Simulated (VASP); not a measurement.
In2Bi: single point with LDA

Crystal: In2Bi.

```
In Bi
1.0
     5.68616    0.00000    0.00000
    -2.84308    4.92436    0.00000
     0.00000    0.00000    3.35194
In Bi
2 1
Direct
  0.66667 0.33333 0.50000
  0.33333 0.66667 0.50000
  0.00000 0.00000 0.00000
```

```
Program                : VASP 6.6.1
Task                   : single point
Functional             : LDA
Potentials or basis    : VASP PAW LDA potentials, release 64 (In_d, Bi_d)
Cutoff                 : 520 eV
k mesh                 : 6 × 6 × 9
Occupations            : methfessel-paxton, width 0.1 eV
Spin                   : no spin polarisation
Dipole correction      : no
Further INCAR settings : ALGO = Normal; EDIFF = 1e-06; NBANDS = 28
```

```
Pressure               : -4.8 GPa
Band gap on the k mesh : zero (an odd number of electrons rules out a gap without spin polarisation)
```

Stress tensor (GPa, compression positive):
```
-5.30  0.00  0.00
 0.00 -5.30  0.00
 0.00  0.00 -3.85
```

Levels at points of the mesh, in eV from the Fermi level:
| k point | band 17 | band 18 | band 19 | band 20 | band 21 | band 22 | band 23 | band 24 | band 25 | band 26 |
| --- | --- | --- | --- | --- | --- | --- | --- | --- | --- | --- |
| (0.00, 0.00, 0.00) | -6.20 | -3.14 | -2.14 | -2.14 | -0.89 | -0.89 | 3.43 | 7.44 | 7.65 | 7.65 |
| (0.50, 0.00, 0.00) | -7.03 | -5.06 | -3.37 | 0.97 | 1.62 | 2.75 | 3.96 | 4.11 | 4.72 | 6.64 |

Wall time 47 s on 1 thread of Oxide Virtual Turin-like Processor, with other jobs on the host, peak memory 0.19 GiB.

Caveat: the cell stands under tension; spin-orbit coupling is left out, which moves the levels of the heavy elements.
